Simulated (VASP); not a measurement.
Ga2Sb2CO: single point with PBE+D3(BJ)

System: Ga2Sb2CO, a slab with vacuum.

```xyz
6
Lattice="4.3344 0.0000 0.0000 -2.1672 3.7537 0.0000 0.0000 0.0000 23.3197" Properties=species:S:1:pos:R:3 pbc="T T T"
Sb    0.0000    0.0000    4.0000
Sb    0.0000    2.5025    7.6992
Ga    0.0000    2.5025    4.8848
Ga    2.1672    1.2512    8.4697
O     0.2408    4.5878   12.1697
C     0.2408    4.5878   13.3197
```

| Property | Result |
| --- | --- |
| Program | VASP 6.6.1 |
| Task | single point |
| Functional | PBE |
| Dispersion | D3(BJ) |
| Potentials or basis | VASP PAW PBE potentials, release 64 (Sb, Ga_d, O, C) |
| Cutoff | 520 eV |
| k mesh | 6 × 6 × 1 |
| Occupations | gaussian, width 0.1 eV |
| Spin | no spin polarisation |
| Dipole correction | yes |
| Further INCAR settings | ALGO = Normal; EDIFF = 1e-06; NBANDS = 32 |

```yaml
Largest_force: 0.719 eV/Å
Band_gap_on_the_k_mesh: 0.06 eV (least direct gap 0.12 eV)
Dispersion_energy_per_atom: -0.162 eV
```

Forces on the atoms (eV/Å):
```
Sb   0.000 -0.001  0.176
Sb  -0.001  0.001 -0.006
Ga   0.000  0.000 -0.157
Ga  -0.001  0.000  0.002
O    0.002 -0.002  0.704
C   -0.001  0.001 -0.719
```

Levels at points of the mesh, in eV from the valence-band top:
```tsv
k point	band 20	band 21	band 22	band 23	band 24	band 25	band 26	band 27
(0.00, 0.00, 0.00)	-1.14	-1.14	0.00	0.00	0.12	0.88	1.34	1.34
(0.50, 0.00, 0.00)	-2.54	-2.48	-1.30	-1.20	0.41	0.56	1.15	1.20
(0.00, 0.50, 0.00)	-2.54	-2.48	-1.30	-1.20	0.41	0.56	1.15	1.20
(0.50, 0.50, 0.00)	-2.54	-2.48	-1.30	-1.20	0.40	0.57	1.15	1.20
```

It took 3.3 min on 1 thread of Intel(R) Xeon(R) 6975P-C (Granite Rapids), on a shared host, peak memory 0.62 GiB.

Caveat: spin-orbit coupling is left out, which moves the levels of the heavy elements.
